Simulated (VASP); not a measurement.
# Cs (Im-3m) in VASP: further runs

The runs below take Cs through single point, relaxation of cell and atoms, with PBEsol.

All numbers are computed with VASP 6.6.1; they aren't measurements. Logs are shortened: lines on timing, memory, paths and dates and some standing lists are left out, and cuts for length are marked.

### Step 1. The cell of the first run

It takes space group Im-3m (No. 229, cubic). The conventional cell has a = 4.880 Å, b = 4.880 Å, c = 4.880 Å, α = 90.00°, β = 90.00°, γ = 90.00°. Within 5.5 Å of Cs (site symmetry m-3m) lie 14 Cs at 4.23 to 4.88 Å.

### Step 2. Single point, PBEsol

The input, INCAR:

```
  PREC = Accurate
  ENCUT = 500
  EDIFF = 1E-6
  ISMEAR = 0
  SIGMA = 0.1
  LREAL = False
  LASPH = True
  NELM = 120
  ALGO = Normal
  ISIF = 2
  LWAVE = False
  LCHARG = True
  GGA = PS
  LELF = True
  LVHAR = True
  NBANDS = 10
  GGA_COMPAT = False
```

The input, KPOINTS:

```
Automatic mesh
0
Gamma
  12 12 12
```

The input, POSCAR:

```
Cs
1.0
   -2.4398352400      2.4398352400      2.4398352400
    2.4398352400     -2.4398352400      2.4398352400
    2.4398352400      2.4398352400     -2.4398352400
Cs
1
Direct
    0.0000000000      0.0000000000      0.0000000000
```

Potentials or basis: VASP PAW PBE potentials, release 64 (Cs_sv).

On the command line:

```
cat potpaw_PBE.64/Cs_sv/POTCAR > POTCAR
mpirun -np 1 vasp_std > vasp.out
```

OUTCAR:

```text
PREC = Accurate
   ENCUT = 500
   EDIFF = 1E-6
   ISMEAR = 0
   LREAL = False
   LASPH = True
   NELM = 120
   ISIF = 2
   GGA = PS

 ion  position               nearest neighbor table
   1  0.000  0.000  0.000-

  LATTYP: Found a body centered cubic cell.
 ALAT       =     4.8796704800

  Lattice vectors:

 A1 = (  -2.4398352400,   2.4398352400,   2.4398352400)
 A2 = (   2.4398352400,  -2.4398352400,   2.4398352400)
 A3 = (   2.4398352400,   2.4398352400,  -2.4398352400)

Analysis of symmetry for initial positions (statically):
=====================================================================
 Subroutine PRICEL returns:
 Original cell was already a primitive cell.

 Routine SETGRP: Setting up the symmetry group for a
 body centered cubic supercell.

 Subroutine GETGRP returns: Found 48 space group operations
 (whereof 48 operations were pure point group operations)
 out of a pool of 48 trial point group operations.

The static configuration has the point symmetry O_h .

Analysis of symmetry for dynamics (positions and initial velocities):
=====================================================================
 Subroutine PRICEL returns:
 Original cell was already a primitive cell.

 Routine SETGRP: Setting up the symmetry group for a
 body centered cubic supercell.

 Subroutine GETGRP returns: Found 48 space group operations
 (whereof 48 operations were pure point group operations)
 out of a pool of 48 trial point group operations.

The dynamic configuration has the point symmetry O_h .

 Subroutine INISYM returns: Found 48 space group operations
 (whereof 48 operations are pure point group operations),
 and found     1 'primitive' translations

----------------------------------------------------------------------------------------

                                     Primitive cell

  volume of cell :      58.0954

  direct lattice vectors                    reciprocal lattice vectors
    -2.439835240  2.439835240  2.439835240     0.000000000  0.204931871  0.204931871
     2.439835240 -2.439835240  2.439835240     0.204931871  0.000000000  0.204931871
     2.439835240  2.439835240 -2.439835240     0.204931871  0.204931871  0.000000000

  length of vectors
     4.225918598  4.225918598  4.225918598     0.289817431  0.289817431  0.289817431

  position of ions in fractional coordinates (direct lattice)
     0.000000000  0.000000000  0.000000000

  ion indices of the primitive-cell ions
   primitive index   ion index
                 1           1

----------------------------------------------------------------------------------------

 KPOINTS: Automatic mesh

Automatic generation of k-mesh.
 Grid dimensions read from file:
 generate k-points for:   12   12   12

 Generating k-lattice:

  Cartesian coordinates                     Fractional coordinates (reciprocal lattice)
     0.000000000  0.017077656  0.017077656     0.083333333  0.000000000  0.000000000
     0.017077656  0.000000000  0.017077656     0.000000000  0.083333333  0.000000000
     0.017077656  0.017077656  0.000000000     0.000000000  0.000000000  0.083333333

  Length of vectors
     0.024151453  0.024151453  0.024151453

  Shift w.r.t. Gamma in fractional coordinates (k-lattice)
     0.000000000  0.000000000  0.000000000

 Subroutine IBZKPT returns following result:
 ===========================================

 Found     72 irreducible k-points:

 Following reciprocal coordinates:
            Coordinates               Weight
  0.000000  0.000000  0.000000      1.000000
  0.083333  0.000000  0.000000     12.000000
  0.166667  0.000000  0.000000     12.000000
  0.250000  0.000000  0.000000     12.000000
  0.333333  0.000000  0.000000     12.000000
  0.416667  0.000000  0.000000     12.000000
[... 16 lines left out ...]
  0.333333  0.083333  0.083333     24.000000
  0.416667  0.083333  0.083333     12.000000
 [... further k-points ...]
   k-points           NKPTS =     72   k-points in BZ     NKDIM =     72   number of bands    NBANDS=     10
   number of dos      NEDOS =    301   number of ions     NIONS =      1
   total plane-waves  NPLWV =  32768
   dimension x,y,z NGX =    32 NGY =   32 NGZ =   32
   dimension x,y,z NGXF=    64 NGYF=   64 NGZF=   64
   ions per type =               1
   NGX,Y,Z   is equivalent  to a cutoff of  12.59, 12.59, 12.59 a.u.
   NGXF,Y,Z  is equivalent  to a cutoff of  25.18, 25.18, 25.18 a.u.
 SYSTEM =  unknown system
   PREC   = accura    normal or accurate (medium, high low for compatibility)
   ISTART =      0    job   : 0-new  1-cont  2-samecut
   ICHARG =      2    charge: 1-file 2-atom 10-const
   ISPIN  =      1    spin polarized calculation?
   LNONCOLLINEAR =      F non collinear calculations
   LSORBIT =      F    spin-orbit coupling
   LASPH  =      T    aspherical Exc in radial PAW
   ENCUT  =  500.0 eV  36.75 Ry    6.06 a.u.   7.70  7.70  7.70*2*pi/ulx,y,z
   NELM   =    120;   NELMIN=  2; NELMDL= -5     # of ELM steps
   EDIFF  = 0.1E-05   stopping-criterion for ELM
   LREAL  =      F    real-space projection
   EDIFFG = 0.1E-04   stopping-criterion for IOM
   NSW    =      0    number of steps for IOM
   IBRION =     -1    ionic relax: 0-MD 1-quasi-New 2-CG
   NFREE  =      0    steps in history (QN), initial steepest desc. (CG)
   ISIF   =      2    stress and relaxation
   ISYM   =      2    0-nonsym 1-usesym 2-fastsym
   POTIM  = 0.5000    time-step for ionic-motion
   TEBEG  =    0.0;   TEEND  =   0.0 temperature during run
   PSTRESS=    0.0 pullay stress
   NELECT =       9.0000    total number of electrons
   NUPDOWN=      -1.0000    fix difference up-down
   EMIN   =  10.00;   EMAX   =-10.00  energy-range for DOS
   EFERMI =   0.00;   METHOD = LEGACY
   ISMEAR =     0;   SIGMA  =   0.10  broadening in eV -4-tet -1-fermi 0-gaus
   EFERMI_NEDOS =   21; number of points for ismear=-14 and -15
   IALGO  =     38    algorithm
   IMIX   =      4    mixing-type and parameters
     AMIX     =   0.40;   BMIX     =  1.00
     AMIX_MAG =   1.60;   BMIX_MAG =  1.00
  volume/ion in A,a.u.               =      58.10       392.05
  Fermi-wavevector in a.u.,A,eV,Ry     =   0.879242  1.661527 10.518212  0.773067
  Thomas-Fermi vector in A             =   1.999439
   LORBIT       =      0    0 simple, 1 ext, 2 COOP (PROOUT), +10 PAW based schemes
   GGA     = PS    functional components
   LHFCALC =     F    Hartree Fock is set to
   AEXX    =    0.0000 exact exchange contribution
   IVDW    =     0    specifies the selected vdW correction
   LEPSILON=     F    determine dielectric tensor
   LRPA    =     F    only Hartree local field effects (RPA)
 non-spin polarized calculation
 Gauss-broadening in eV      SIGMA  =   0.10
  energy-cutoff  :      500.00
  volume of cell :       58.10
 maximum number of plane-waves:      1508
   NGX = 15   NGY = 15   NGZ = 15

 number of electron       9.0000000 magnetization

 Free energy of the ion-electron system (eV)
  ---------------------------------------------------
  ext. energy  EPLUGINS =         0.00000000
  ---------------------------------------------------
  free energy    TOTEN  =        -0.61190703 eV

  energy without entropy =       -0.60177302  energy(sigma->0) =       -0.60684002

 E-fermi :   2.6755     XC(G=0):  -7.6228

 val. band max:        2.6678688440   @ k =  -0.4167   0.5000   0.3333
 cond. band min:       2.6931903464   @ k =  -0.2500   0.2500   0.2500
 fundamental gap:      0.0253215023
 Fermi energy:         2.6754801126

 k-point     1 :       0.0000    0.0000    0.0000
  band No.  band energies     occupation
      1     -21.0475      2.00000
      2      -7.3458      2.00000
      3      -7.3458      2.00000
      4      -7.3458      2.00000
      5       0.4977      2.00000
      6       5.5518      0.00000
      7       5.5518      0.00000
      8       5.5518      0.00000
      9       7.1162      0.00000
     10       7.1162      0.00000

 k-point     2 :       0.0833    0.0000    0.0000
  band No.  band energies     occupation
      1     -21.0391      2.00000
      2      -7.4313      2.00000
      3      -7.3687      2.00000
      4      -7.3471      2.00000
      5       0.6723      2.00000
      6       5.3881      0.00000
      7       5.4450      0.00000
      8       5.7201      0.00000
      9       6.8260      0.00000
     10       7.0690      0.00000

 k-point     3 :       0.1667    0.0000    0.0000
  band No.  band energies     occupation
      1     -21.0160      2.00000
      2      -7.6523      2.00000
      3      -7.4303      2.00000
      4      -7.3508      2.00000
      5       1.1362      2.00000
      6       5.0197      0.00000
      7       5.0364      0.00000
      8       6.2153      0.00000
      9       6.6862      0.00000
     10       7.0098      0.00000

 k-point     4 :       0.2500    0.0000    0.0000
  band No.  band energies     occupation
      1     -20.9840      2.00000
      2      -7.9296      2.00000
      3      -7.5120      2.00000
      4      -7.3559      2.00000
      5       1.7145      2.00000
      6       4.6004      0.00000
      7       4.6265      0.00000
      8       6.9085      0.00000
      9       7.0099      0.00000
     10       7.0583      0.00000
[... 222 lines left out ...]
 k-point    22 :       0.2500    0.0833    0.0833
  band No.  band energies     occupation
      1     -20.9453      2.00000
      2      -8.1871      2.00000
      3      -7.6134      2.00000
      4      -7.4292      2.00000
      5       2.4638      1.99724
      6       4.1579      0.00000
      7       4.3068      0.00000
      8       7.2993      0.00000
      9       7.5328      0.00000
     10       8.5684      0.00000

 k-point    23 :       0.3333    0.0833    0.0833
  band No.  band energies     occupation
      1     -20.9240      2.00000
      2      -8.3123      2.00000
      3      -7.6996      2.00000
      4      -7.4385      2.00000
      5       2.5995      1.71769
      6       4.0122      0.00000
      7       4.6960      0.00000
      8       7.4654      0.00000
      9       7.8695      0.00000
     10       9.4191      0.00000

 k-point    24 :       0.4167    0.0833    0.0833
  band No.  band energies     occupation
      1     -20.9162      2.00000
      2      -8.3562      2.00000
      3      -7.7315      2.00000
      4      -7.4419      2.00000
      5       2.5983      1.72490
      6       3.9638      0.00000
      7       4.9815      0.00000
      8       7.4407      0.00000
      9       8.1162      0.00000
     10       9.1527      0.00000

 [... further k-points ...]

------------------------ aborting loop because EDIFF is reached ----------------------------------------

  FORCE on cell =-STRESS in cart. coord.  units (eV):
  Direction    XX          YY          ZZ          XY          YZ          ZX
  --------------------------------------------------------------------------------------
  -------------------------------------------------------------------------------------
  Total        1.0793155      1.0793155      1.0793155      0.0000000     -0.0000000      0.0000000
  in kB       29.7657960     29.7657960     29.7657960      0.0000000     -0.0000000      0.0000000
  external PRESSURE =      29.7657960 kB  Pullay stress =       0.0000000 kB

 VOLUME and BASIS-vectors are now :
 -----------------------------------------------------------------------------
  energy-cutoff  :      500.00
  volume of cell :       58.10
      direct lattice vectors                 reciprocal lattice vectors
    -2.439835240  2.439835240  2.439835240     0.000000000  0.204931871  0.204931871
     2.439835240 -2.439835240  2.439835240     0.204931871  0.000000000  0.204931871
     2.439835240  2.439835240 -2.439835240     0.204931871  0.204931871  0.000000000

 POSITION                                       TOTAL-FORCE (eV/Angst)
 -----------------------------------------------------------------------------------
      0.00000      0.00000      0.00000         0.000000      0.000000      0.000000
 -----------------------------------------------------------------------------------
    total drift:                               -0.000000      0.000000      0.000000

  FREE ENERGIE OF THE ION-ELECTRON SYSTEM (eV)
  ---------------------------------------------------
  free  energy   TOTEN  =        -0.6119070346 eV

  energy  without entropy=       -0.6017730154  energy(sigma->0) =       -0.60684002
```

It took 13 s on 1 thread of Intel Xeon 8481C, shared host; peak memory 0.19 GiB.

Results:

| Quantity | Value |
| --- | --- |
| Free energy | -0.6119 eV |
| Pressure | 3.0 GPa |
| Band gap on the k mesh | zero (an odd number of electrons rules out a gap without spin polarisation) |

Levels at points of the mesh, in eV from the Fermi level:
```csv
k point,band 2,band 3,band 4,band 5,band 6,band 7,band 8,band 9
"(0.00, 0.00, 0.00)",-10.02,-10.02,-10.02,-2.18,2.88,2.88,2.88,4.44
"(0.50, 0.00, 0.00)",-11.10,-10.34,-10.04,-0.45,1.36,2.52,4.60,5.40
"(0.50, 0.50, 0.50)",-10.73,-10.73,-10.73,-0.30,-0.30,5.63,5.63,5.63
```

Caveat: the PAW data sets were made with another functional, which shifts forces and pressure a little; spin-orbit coupling is left out, which moves the levels of the heavy elements.

### Step 3. Single point, PBEsol

This run uses another cell than the first one, of 67.49 Å³/atom.

The input, INCAR:

```
PREC = Accurate ; ENCUT = 500
EDIFF = 1E-6 ; ISMEAR = 0
SIGMA = 0.1 ; LREAL = F
LASPH = T ; NELM = 120
ALGO = Normal ; ISIF = 2
LWAVE = F ; LCHARG = F
GGA = PS ; NBANDS = 10
GGA_COMPAT = F
```

The input, KPOINTS:

```
regular mesh
0
Gamma
  10 10 10
```

The input, POSCAR:

```
Cs
1.0
   -2.5648749363      2.5648749363      2.5648749363
    2.5648749363     -2.5648749363      2.5648749363
    2.5648749363      2.5648749363     -2.5648749363
Cs
1
Direct
    0.0000000000      0.0000000000      0.0000000000
```

Potentials or basis: VASP PAW PBE potentials, release 64 (Cs_sv).

On the command line:

```
cat potpaw_PBE.64/Cs_sv/POTCAR > POTCAR
mpirun -np 1 vasp_std > vasp.out
```

Wall time 13 s (1 thread of Intel Xeon (Emerald Rapids), shared host); peak memory 0.18 GiB.

Results (log left out):

* Free energy: -0.7589 eV
* Pressure: 2.0 GPa
* Band gap on the k mesh: zero (an odd number of electrons rules out a gap without spin polarisation)

Levels at points of the mesh, in eV from the Fermi level:
```csv
k point,band 3,band 4,band 5,band 6,band 7,band 8
"(0.00, 0.00, 0.00)",-10.20,-10.20,-2.19,2.75,2.75,2.75
"(0.50, 0.00, 0.00)",-10.42,-10.21,-0.36,1.41,1.90,4.19
"(0.50, 0.50, 0.50)",-10.68,-10.68,-0.06,-0.06,4.82,4.82
```

Caveat: the PAW data sets were made with another functional, which shifts forces and pressure a little; spin-orbit coupling is left out, which moves the levels of the heavy elements.

### Step 4. Relaxation of cell and atoms, PBEsol, target pressure 4 GPa, at which the enthalpy is minimised

This run uses another cell than the first one, of 50.40 Å³/atom.

The input, INCAR:

```
SYSTEM = Cs
PREC     = Accurate       ! precision mode
ENCUT    = 500            ! plane-wave cutoff, eV
EDIFF    = 1E-7           ! SCF threshold, eV
ISMEAR   = 0              ! smearing method
SIGMA    = 0.1            ! smearing width, eV
LREAL    = .False.        ! projectors in reciprocal space
LASPH    = .True.         ! aspherical terms in the spheres
NELM     = 120            ! most SCF steps
ALGO     = Normal         ! electronic algorithm
ISIF     = 3              ! what is computed and relaxed
LWAVE    = .False.        ! write WAVECAR
LCHARG   = .False.        ! write CHGCAR
GGA      = PS             ! functional
IBRION   = 2              ! ionic algorithm
NSW      = 70             ! ionic steps
EDIFFG   = -0.004         ! ionic threshold
PSTRESS  = 40.0         
GGA_COMPAT= .False.      
NELMIN   = 4
```

The input, KPOINTS:

```
regular mesh
0
Gamma
  12 12 12
  0 0 0
```

The input, POSCAR:

```
Cs
1.0
   -2.3269941488      2.3269941488      2.3269941488
    2.3269941488     -2.3269941488      2.3269941488
    2.3269941488      2.3269941488     -2.3269941488
Cs
1
Direct
    0.0000000000      0.0000000000      0.0000000000
```

On the command line:

```
cat potpaw_PBE.64/Cs_sv/POTCAR > POTCAR
mpirun -np 1 vasp_std > vasp.out
```

It took 31 s on 1 thread of Intel Xeon (Emerald Rapids), shared host; peak memory 0.18 GiB.

It converged, with:

```
Free energy                                                : -0.4472 eV
Relaxed volume                                             : 50.37 Å³/atom
Relaxed cell                                               : a = 4.030 Å, b = 4.030 Å, c = 4.030 Å, α = 109.47°, β = 109.47°, γ = 109.47°
Space group after relaxing (to 0.1 Å)                      : Im-3m (No. 229)
Energy change on relaxing (the run minimises the enthalpy) : +0.9 meV/atom
Ionic steps                                                : 2
Pressure after relaxing                                    : 4.0 GPa
Band gap on the k mesh                                     : zero (an odd number of electrons rules out a gap without spin polarisation)
```

The path:
```csv
step,energy change (eV),largest force (eV/Å),pressure (GPa),volume (Å³)
1,0.0000,0.0000,3.99,50.40
2,0.0009,0.0000,3.99,50.37
```

Final structure:
```
Cs
1.0
    -2.32646    2.32646    2.32646
     2.32646   -2.32646    2.32646
     2.32646    2.32646   -2.32646
Cs
1
Direct
  0.00000 0.00000 0.00000
```

Levels at points of the mesh, in eV from the Fermi level:
```csv
k point,band 2,band 3,band 4,band 5,band 6,band 7,band 8
"(0.00, 0.00, 0.00)",-9.86,-9.86,-9.86,-2.11,2.97,2.97,2.97
"(0.50, 0.00, 0.00)",-11.39,-10.31,-9.90,-0.58,1.25,3.22,5.02
"(0.50, 0.50, 0.50)",-10.85,-10.85,-10.85,-0.60,-0.60,6.50,6.50
```

Caveat: the cell is relaxed towards a set pressure, so the run minimises the enthalpy, not the energy; the PAW data sets were made with another functional, which shifts forces and pressure a little; spin-orbit coupling is left out, which moves the levels of the heavy elements.

### Step 5. Single point, PBEsol

This run uses another cell than the first one, of 50.40 Å³/atom.

The input, INCAR:

```
SYSTEM = Cs
PREC = Accurate
ENCUT = 500
EDIFF = 1E-6
ISMEAR = 0
SIGMA = 0.1
LREAL = .False.
LASPH = .True.
NELM = 120
ALGO = Normal
ISIF = 2
LWAVE = .False.
LCHARG = .False.
GGA = PS
NBANDS = 10
GGA_COMPAT = .False.
```

KPOINTS is that of step 4.

POSCAR is that of step 4.

On the command line:

```
cat potpaw_PBE.64/Cs_sv/POTCAR > POTCAR
mpirun -np 1 vasp_std > vasp.out
```

Wall time 33 s (1 thread of Intel Xeon 8481C, shared host); peak memory 0.18 GiB.

It converged, with:

```yaml
Free_energy: -0.4480 eV
Pressure: 4.0 GPa
Band_gap_on_the_k_mesh: zero (an odd number of electrons rules out a gap without spin polarisation)
```

Levels at points of the mesh, in eV from the Fermi level:
| k point | band 3 | band 4 | band 5 | band 6 | band 7 | band 8 |
| --- | --- | --- | --- | --- | --- | --- |
| (0.00, 0.00, 0.00) | -9.86 | -9.86 | -2.11 | 2.97 | 2.97 | 2.97 |
| (0.50, 0.00, 0.00) | -10.31 | -9.90 | -0.58 | 1.25 | 3.22 | 5.01 |
| (0.50, 0.50, 0.50) | -10.85 | -10.85 | -0.60 | -0.60 | 6.49 | 6.49 |

Caveat: the cell stands under pressure; the PAW data sets were made with another functional, which shifts forces and pressure a little; spin-orbit coupling is left out, which moves the levels of the heavy elements.

(Part 1 of 2 ends here.)

The gap in the log of VASP goes by the Fermi energy; the results here count the filled bands.